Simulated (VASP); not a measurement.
# MoSeS (v_n3.pb) in VASP: single point with PBEsol+D4

Aim: the single point of MoSeS (v_n3.pb) with PBEsol+D4.

Program: VASP 6.6.1. These are calculated values, not measurements. Logs are shortened: lines on timing, memory, paths and dates and some standing lists are left out, and cuts for length are marked.

**1. The cell of the first run**

The cell holds a slab with vacuum, 3 atoms: a = 3.185 Å, b = 3.185 Å, c = 25.163 Å, α = 90.00°, β = 90.00°, γ = 120.00°.

**2. Single point, PBEsol+D4**

Input file INCAR:

```
PREC = Accurate
ENCUT = 400
EDIFF = 1E-6
ISMEAR = 0
SIGMA = 0.04
LREAL = False
LASPH = True
NELM = 120
ALGO = Normal
ISIF = 2
LWAVE = False
LCHARG = False
LDIPOL = True
IDIPOL = 3
DIPOL = 0.5 0.5 0.619
GGA = PS
IVDW = 13
NBANDS = 20
GGA_COMPAT = False
NELMDL = -8
```

Input file KPOINTS:

```
Automatic mesh
0
Gamma
  12 12 1
```

Input file POSCAR:

```
MoSeS
1.0
    3.1854233459      0.0000000000      0.0000000000
   -1.5927116730      2.7586575394      0.0000000000
    0.0000000000      0.0000000000     25.1626816510
S Mo Se
1 1 1
Direct
    0.6666666667      0.3333333333      0.5535813129
    0.3333333333      0.6666666667      0.6181821641
    0.6666666667      0.3333333333      0.6858528928
```

Potentials or basis: VASP PAW PBE potentials, release 64 (S, Mo_sv, Se).

Launch:

```sh
$ cat potpaw_PBE.64/S/POTCAR potpaw_PBE.64/Mo_sv/POTCAR potpaw_PBE.64/Se/POTCAR > POTCAR
$ mpirun -np 1 vasp_std > vasp.out
```

OUTCAR:

```text
PREC = Accurate
   ENCUT = 400
   EDIFF = 1E-6
   ISMEAR = 0
   LREAL = False
   LASPH = True
   NELM = 120
   ISIF = 2
   GGA = PS
   IVDW = 13
   NELMDL = -8

 ion  position               nearest neighbor table
   1  0.667  0.333  0.554-   2 2.45   2 2.45   2 2.45
   2  0.333  0.667  0.618-   1 2.45   1 2.45   1 2.45   3 2.51   3 2.51   3 2.51
   3  0.667  0.333  0.686-   2 2.51   2 2.51   2 2.51

  LATTYP: Found a hexagonal cell.
 ALAT       =     3.1854233459
 C/A-ratio  =     7.8993210379

  Lattice vectors:

 A1 = (   3.1854233459,   0.0000000000,   0.0000000000)
 A2 = (  -1.5927116730,   2.7586575394,   0.0000000000)
 A3 = (   0.0000000000,   0.0000000000,  25.1626816510)

Analysis of symmetry for initial positions (statically):
=====================================================================
 Subroutine PRICEL returns:
 Original cell was already a primitive cell.

 Routine SETGRP: Setting up the symmetry group for a
 hexagonal supercell.

 Subroutine GETGRP returns: Found  6 space group operations
 (whereof  6 operations were pure point group operations)
 out of a pool of 24 trial point group operations.

The static configuration has the point symmetry C_3v.

Analysis of symmetry for dynamics (positions and initial velocities):
=====================================================================
 Subroutine PRICEL returns:
 Original cell was already a primitive cell.

 Routine SETGRP: Setting up the symmetry group for a
 hexagonal supercell.

 Subroutine GETGRP returns: Found  6 space group operations
 (whereof  6 operations were pure point group operations)
 out of a pool of 24 trial point group operations.

The dynamic configuration has the point symmetry C_3v.

 Subroutine INISYM returns: Found  6 space group operations
 (whereof  6 operations are pure point group operations),
 and found     1 'primitive' translations

----------------------------------------------------------------------------------------

                                     Primitive cell

  volume of cell :     221.1169

  direct lattice vectors                    reciprocal lattice vectors
     3.185423346  0.000000000  0.000000000     0.313930015  0.181247579  0.000000000
    -1.592711673  2.758657539  0.000000000     0.000000000  0.362495158  0.000000000
     0.000000000  0.000000000 25.162681651     0.000000000  0.000000000  0.039741392

  length of vectors
     3.185423346  3.185423346 25.162681651     0.362495158  0.362495158  0.039741392

  position of ions in fractional coordinates (direct lattice)
     0.666666667  0.333333333  0.553581313
     0.333333333  0.666666667  0.618182164
     0.666666667  0.333333333  0.685852893

  ion indices of the primitive-cell ions
   primitive index   ion index
                 1           1
                 2           2
                 3           3

----------------------------------------------------------------------------------------

 KPOINTS: Automatic mesh

Automatic generation of k-mesh.
 Grid dimensions read from file:
 generate k-points for:   12   12    1

 Generating k-lattice:

  Cartesian coordinates                     Fractional coordinates (reciprocal lattice)
     0.026160835  0.015103965  0.000000000     0.083333333 -0.000000000  0.000000000
     0.000000000  0.030207930  0.000000000     0.000000000  0.083333333  0.000000000
     0.000000000  0.000000000  0.039741392     0.000000000  0.000000000  1.000000000

  Length of vectors
     0.030207930  0.030207930  0.039741392

  Shift w.r.t. Gamma in fractional coordinates (k-lattice)
     0.000000000  0.000000000  0.000000000

 Subroutine IBZKPT returns following result:
 ===========================================

 Found     19 irreducible k-points:

 Following reciprocal coordinates:
            Coordinates               Weight
  0.000000  0.000000  0.000000      1.000000
  0.083333  0.000000  0.000000      6.000000
  0.166667  0.000000  0.000000      6.000000
  0.250000 -0.000000  0.000000      6.000000
  0.333333  0.000000  0.000000      6.000000
  0.416667  0.000000  0.000000      6.000000
[... 11 lines left out ...]
  0.333333  0.250000  0.000000     12.000000
  0.333333  0.333333  0.000000      2.000000
   k-points           NKPTS =     19   k-points in BZ     NKDIM =     19   number of bands    NBANDS=     20
   number of dos      NEDOS =    301   number of ions     NIONS =      3
   total plane-waves  NPLWV =  96768
   dimension x,y,z NGX =    24 NGY =   24 NGZ =  168
   dimension x,y,z NGXF=    48 NGYF=   48 NGZF=  336
   ions per type =               1   1   1
   NGX,Y,Z   is equivalent  to a cutoff of  12.53, 12.53, 11.10 a.u.
   NGXF,Y,Z  is equivalent  to a cutoff of  25.05, 25.05, 22.20 a.u.
 SYSTEM =  unknown system
   PREC   = accura    normal or accurate (medium, high low for compatibility)
   ISTART =      0    job   : 0-new  1-cont  2-samecut
   ICHARG =      2    charge: 1-file 2-atom 10-const
   ISPIN  =      1    spin polarized calculation?
   LNONCOLLINEAR =      F non collinear calculations
   LSORBIT =      F    spin-orbit coupling
   LASPH  =      T    aspherical Exc in radial PAW
   ENCUT  =  400.0 eV  29.40 Ry    5.42 a.u.   5.19  5.19 41.03*2*pi/ulx,y,z
   NELM   =    120;   NELMIN=  2; NELMDL= -8     # of ELM steps
   EDIFF  = 0.1E-05   stopping-criterion for ELM
   LREAL  =      F    real-space projection
   EDIFFG = 0.1E-04   stopping-criterion for IOM
   NSW    =      0    number of steps for IOM
   IBRION =     -1    ionic relax: 0-MD 1-quasi-New 2-CG
   NFREE  =      0    steps in history (QN), initial steepest desc. (CG)
   ISIF   =      2    stress and relaxation
   ISYM   =      2    0-nonsym 1-usesym 2-fastsym
   POTIM  = 0.5000    time-step for ionic-motion
   TEBEG  =    0.0;   TEEND  =   0.0 temperature during run
   PSTRESS=    0.0 pullay stress
   NELECT =      26.0000    total number of electrons
   NUPDOWN=      -1.0000    fix difference up-down
   EMIN   =  10.00;   EMAX   =-10.00  energy-range for DOS
   EFERMI =   0.00;   METHOD = LEGACY
   ISMEAR =     0;   SIGMA  =   0.04  broadening in eV -4-tet -1-fermi 0-gaus
   EFERMI_NEDOS =   21; number of points for ismear=-14 and -15
   IALGO  =     38    algorithm
   IMIX   =      4    mixing-type and parameters
     AMIX     =   0.40;   BMIX     =  1.00
     AMIX_MAG =   1.60;   BMIX_MAG =  1.00
  volume/ion in A,a.u.               =      73.71       497.39
  Fermi-wavevector in a.u.,A,eV,Ry     =   0.802033  1.515622  8.752032  0.643256
  Thomas-Fermi vector in A             =   1.909633
   LORBIT       =      0    0 simple, 1 ext, 2 COOP (PROOUT), +10 PAW based schemes
   GGA     = PS    functional components
   LHFCALC =     F    Hartree Fock is set to
   AEXX    =    0.0000 exact exchange contribution
   IVDW    =    13    specifies the selected vdW correction
   LEPSILON=     F    determine dielectric tensor
   LRPA    =     F    only Hartree local field effects (RPA)
 non-spin polarized calculation
 Gauss-broadening in eV      SIGMA  =   0.04
  energy-cutoff  :      400.00
  volume of cell :      221.12
 maximum number of plane-waves:      4051
 NGX is ok and might be reduce to    24
   NGX = 11   NGY = 11   NGZ = 83

 dipolmoment           0.000000      0.000000      0.000017 electrons x Angstroem

 number of electron      26.0000000 magnetization

 dipolmoment           0.000000      0.000000     -0.031625 electrons x Angstroem

 Free energy of the ion-electron system (eV)
  ---------------------------------------------------
  ext. energy  EPLUGINS =         0.00000000
  ---------------------------------------------------
  free energy    TOTEN  =       -22.40624657 eV

  energy without entropy =      -22.40624657  energy(sigma->0) =      -22.40624657

 E-fermi :  -2.2070     XC(G=0):  -3.1956

 val. band max:       -2.4844080504   @ k =   0.3333   0.3333   0.0000
 cond. band min:      -0.9104573675   @ k =   0.1667   0.1667   0.0000
 fundamental gap:      1.5739506829
 Fermi energy:        -2.2069865758

 k-point     1 :       0.0000    0.0000    0.0000
  band No.  band energies     occupation
      1     -63.2169      2.00000
      2     -37.4323      2.00000
      3     -37.1612      2.00000
      4     -37.1612      2.00000
      5     -16.8835      2.00000
      6     -15.5548      2.00000
[... 12 lines left out ...]
     19       3.0231      0.00000
     20       3.1036      0.00000

 k-point     2 :       0.0833    0.0000    0.0000
  band No.  band energies     occupation
      1     -63.2145      2.00000
      2     -37.4273      2.00000
      3     -37.1860      2.00000
      4     -37.1668      2.00000
      5     -16.7794      2.00000
      6     -15.4965      2.00000
[... 12 lines left out ...]
     19       3.1868      0.00000
     20       3.2569      0.00000

 k-point     3 :       0.1667    0.0000    0.0000
  band No.  band energies     occupation
      1     -63.2077      2.00000
      2     -37.4138      2.00000
      3     -37.2537      2.00000
      4     -37.1823      2.00000
      5     -16.4810      2.00000
      6     -15.3291      2.00000
[... 12 lines left out ...]
     19       3.5947      0.00000
     20       3.6740      0.00000

 k-point     4 :       0.2500   -0.0000    0.0000
  band No.  band energies     occupation
      1     -63.1985      2.00000
      2     -37.3951      2.00000
      3     -37.3450      2.00000
      4     -37.2035      2.00000
      5     -16.0331      2.00000
      6     -15.0775      2.00000
[... 12 lines left out ...]
     19       4.1999      0.00000
     20       4.3317      0.00000

 k-point     5 :       0.3333    0.0000    0.0000
  band No.  band energies     occupation
      1     -63.1892      2.00000
      2     -37.4352      2.00000
      3     -37.3764      2.00000
      4     -37.2247      2.00000
      5     -15.5221      2.00000
      6     -14.7885      2.00000
[... 12 lines left out ...]
     19       4.8241      0.00000
     20       5.0027      0.00000

 k-point     6 :       0.4167    0.0000    0.0000
  band No.  band energies     occupation
      1     -63.1824      2.00000
      2     -37.5002      2.00000
      3     -37.3627      2.00000
      4     -37.2401      2.00000
      5     -15.0940      2.00000
      6     -14.5361      2.00000
[... 12 lines left out ...]
     19       4.8775      0.00000
     20       5.0236      0.00000

 k-point     7 :       0.5000   -0.0000    0.0000
  band No.  band energies     occupation
      1     -63.1799      2.00000
      2     -37.5237      2.00000
      3     -37.3577      2.00000
      4     -37.2457      2.00000
      5     -14.9249      2.00000
      6     -14.4277      2.00000
[... 12 lines left out ...]
     19       5.0453      0.00000
     20       5.2690      0.00000
[... 162 lines left out ...]
 k-point    15 :       0.3333    0.1667    0.0000
  band No.  band energies     occupation
      1     -63.1799      2.00000
      2     -37.4784      2.00000
      3     -37.3576      2.00000
      4     -37.2927      2.00000
      5     -14.9473      2.00000
      6     -14.4300      2.00000
[... 12 lines left out ...]
     19       5.5514      0.00000
     20       6.0298      0.00000

 k-point    16 :       0.4167    0.1667    0.0000
  band No.  band energies     occupation
      1     -63.1778      2.00000
      2     -37.4939      2.00000
      3     -37.3533      2.00000
      4     -37.3026      2.00000
      5     -14.8001      2.00000
      6     -14.3293      2.00000
[... 12 lines left out ...]
     19       6.1047      0.00000
     20       6.3712      0.00000

 k-point    17 :       0.2500    0.2500    0.0000
  band No.  band energies     occupation
      1     -63.1799      2.00000
      2     -37.4568      2.00000
      3     -37.3576      2.00000
      4     -37.3147      2.00000
      5     -14.9548      2.00000
      6     -14.4305      2.00000
[... 12 lines left out ...]
     19       5.4544      0.00000
     20       5.9222      0.00000

 k-point    18 :       0.3333    0.2500    0.0000
  band No.  band energies     occupation
      1     -63.1765      2.00000
      2     -37.4610      2.00000
      3     -37.3514      2.00000
      4     -37.3507      2.00000
      5     -14.7273      2.00000
      6     -14.2705      2.00000
[... 12 lines left out ...]
     19       5.3580      0.00000
     20       6.4475      0.00000

 k-point    19 :       0.3333    0.3333    0.0000
  band No.  band energies     occupation
      1     -63.1753      2.00000
      2     -37.4320      2.00000
      3     -37.3953      2.00000
      4     -37.3484      2.00000
      5     -14.6459      2.00000
      6     -14.2073      2.00000
[... 12 lines left out ...]
     19       4.5208      0.00000
     20       6.8088      0.00000

------------------------ aborting loop because EDIFF is reached ----------------------------------------

 vacuum level on the upper side and lower side of the slab       (xc-potential included)        -0.326         0.310

  DFT-D4 for vdW energy calculation

  Edisp (eV):   -0.53641

  FORCE on cell =-STRESS in cart. coord.  units (eV):
  Direction    XX          YY          ZZ          XY          YZ          ZX
  --------------------------------------------------------------------------------------
  -------------------------------------------------------------------------------------
  Total      -0.92654    -0.92654    -2.75833     0.00000     0.00000     0.00000
  in kB      -6.71358    -6.71358   -19.98641     0.00000     0.00000     0.00000
  external pressure =      -11.14 kB  Pullay stress =        0.00 kB

 VOLUME and BASIS-vectors are now :
 -----------------------------------------------------------------------------
  energy-cutoff  :      400.00
  volume of cell :      221.12
      direct lattice vectors                 reciprocal lattice vectors
     3.185423346  0.000000000  0.000000000     0.313930015  0.181247579  0.000000000
    -1.592711673  2.758657539  0.000000000     0.000000000  0.362495158  0.000000000
     0.000000000  0.000000000 25.162681651     0.000000000  0.000000000  0.039741392

 POSITION                                       TOTAL-FORCE (eV/Angst)
 -----------------------------------------------------------------------------------
      1.59271      0.91955     13.92959         0.000000     -0.000000      1.498022
     -0.00000      1.83911     15.55512        -0.000000     -0.000000     -1.370699
      1.59271      0.91955     17.25790         0.000000      0.000000     -0.127323
 -----------------------------------------------------------------------------------
    total drift:                                0.000000     -0.000000      0.000108

  FREE ENERGIE OF THE ION-ELECTRON SYSTEM (eV)
  ---------------------------------------------------
  free  energy   TOTEN  =       -22.9426568953 eV

  energy  without entropy=      -22.9426568953  energy(sigma->0) =      -22.94265690

 vacuum level on the upper side and lower side of the slab         2.732         3.384
```

Wall time 64 s (1 thread of Intel Xeon 6975P-C (Granite Rapids), shared host); peak memory 0.3 GiB.

Results:

```
Free energy                : -22.9427 eV
Largest force              : 1.498 eV/Å
Band gap on the k mesh     : 1.57 eV, indirect (least direct gap 1.83 eV)
Dispersion energy per atom : -0.179 eV
```

Forces in eV/Å, atoms in the order of the input:
```
S    0.000  0.000  1.498
Mo   0.000  0.000 -1.371
Se   0.000  0.000 -0.127
```

Caveat: the PAW data sets were made with another functional, which shifts forces and pressure a little.
